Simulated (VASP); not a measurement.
Here is a VASP 6.6.1 calculation.

File POSCAR:

```
BaTe
1.0
    0.0000000000      3.5323792488      3.5323792488
    3.5323792488      0.0000000000      3.5323792488
    3.5323792488      3.5323792488      0.0000000000
Ba Te
1 1
Direct
    0.0000000000      0.0000000000      0.0000000000
    0.5000000000      0.5000000000      0.5000000000
```

The input INCAR.step1:

```
SYSTEM = BaTe
  PREC = Accurate
  ENCUT = 500
  EDIFF = 1E-8
  ISMEAR = 0
  SIGMA = 0.01
  LREAL = .False.
  LASPH = .True.
  NELM = 60
  ALGO = Normal
  LWAVE = .True.
  LCHARG = .False.
  GGA = PE
```

The input INCAR.step2:

```
SYSTEM = BaTe
  PREC = Accurate
  ENCUT = 500
  EDIFF = 1E-8
  ISMEAR = 0
  SIGMA = 0.01
  LREAL = .False.
  LASPH = .True.
  NELM = 1
  ALGO = Exact
  LWAVE = .True.
  LCHARG = .False.
  GGA = PE
  NBANDS = 491
  LOPTICS = .True.
  ISTART = 1
```

Contents of INCAR.step3:

```
SYSTEM = BaTe
  PREC = Accurate
  ENCUT = 500
  EDIFF = 1E-8
  ISMEAR = 0
  SIGMA = 0.01
  LREAL = .False.
  LASPH = .True.
  ALGO = EVGW0
  LWAVE = .False.
  LCHARG = .False.
  GGA = PE
  NELMGW = 1
  NBANDS = 491
  ENCUTGW = 180.0
  NOMEGA = 96
  PRECFOCK = Fast
  ISTART = 1
  NBANDSGW = 16
  OMEGAMAX = 20
```

The input KPOINTS:

```
Automatic mesh
0
Gamma
  4 4 4
  0 0 0
```

Potentials or basis: VASP PAW PBE potentials, release 64 (Ba_sv_GW, Te_GW).

Run with:

```bash
$ cat potpaw_PBE.64/Ba_sv_GW/POTCAR potpaw_PBE.64/Te_GW/POTCAR > POTCAR
$ cp INCAR.step1 INCAR
$ mpirun -np 1 vasp_std > vasp.out
$ cp INCAR.step2 INCAR
$ mpirun -np 1 vasp_std > vasp.out
$ cp INCAR.step3 INCAR
$ mpirun -np 1 vasp_std > vasp.out
```

Q: Predict the quasiparticle gap.

A: 2.68 eV.

Q: What does it give for the least direct quasiparticle gap?

A: 3.08 eV.

Q: Predict the band gap of the starting levels on the mesh.

A: 1.64 eV.

Q: Predict the least direct gap of the starting levels on the mesh.

A: 2.00 eV.

Caveat: the k points lie up to 0.39 Å⁻¹ apart; bands, screening cutoff and mesh are small and nothing is extrapolated, so the quasiparticle values aren't converged; spin-orbit coupling is left out, which moves the levels of the heavy elements.

Cost: the VASP run behind this (2 atoms in its input) took 44 min of wall time on one MPI rank of Intel Xeon Platinum 8259CL (Skylake/Cascade Lake). The host was shared with other jobs, which can slow a run.
